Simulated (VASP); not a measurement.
Input of a VASP 6.6.1 run:

Contents of INCAR:

```
PREC = Accurate
ENCUT = 1000
EDIFF = 1E-8
ISMEAR = -1
SIGMA = 0.03
LREAL = F
LASPH = T
NELM = 120
ALGO = Normal
ISIF = 2
LWAVE = F
LCHARG = F
GGA = PE
LEFG = T
NBANDS = 28
GGA_COMPAT = F
```

Contents of KPOINTS:

```
Automatic mesh
0
Gamma
  7 7 7
```

Contents of POSCAR:

```
BaTiO3
1.0
    4.0262895137      0.0000000000      0.0000000000
    0.0000000000      4.0262895137      0.0000000000
    0.0000000000      0.0000000000      4.0446100470
Ba Ti O
1 1 3
Direct
    0.0000000000      0.0000000000      0.0000000000
    0.5000000000      0.5000000000      0.5000000000
    0.5000000000      0.5000000000      0.0000000000
    0.5000000000      0.0000000000      0.5000000000
    0.0000000000      0.5000000000      0.5000000000
```

Potentials or basis: VASP PAW PBE potentials, release 64 (Ba_sv, Ti_sv, O_h).

The run is started by

```sh
$ cat potpaw_PBE.64/Ba_sv/POTCAR potpaw_PBE.64/Ti_sv/POTCAR potpaw_PBE.64/O_h/POTCAR > POTCAR
$ mpirun -np 1 vasp_std > vasp.out
```

(1) What does it give for the band gap on the k mesh?

(2) Predict the pressure.

Results:

(1) 1.76 eV (least direct gap 1.86 eV).

(2) 0.2 GPa.

Caveat: without QUAD_EFG the Cq values of the log hold for a quadrupole moment of 1 mb, not for the nuclei; spin-orbit coupling is left out, which moves the levels of the heavy elements.

Run time: the VASP run behind this (5 atoms in its input) took 3.5 min of wall time on one MPI rank of Intel Xeon Platinum 8488C (Sapphire Rapids). The host was shared with other jobs, which can slow a run.
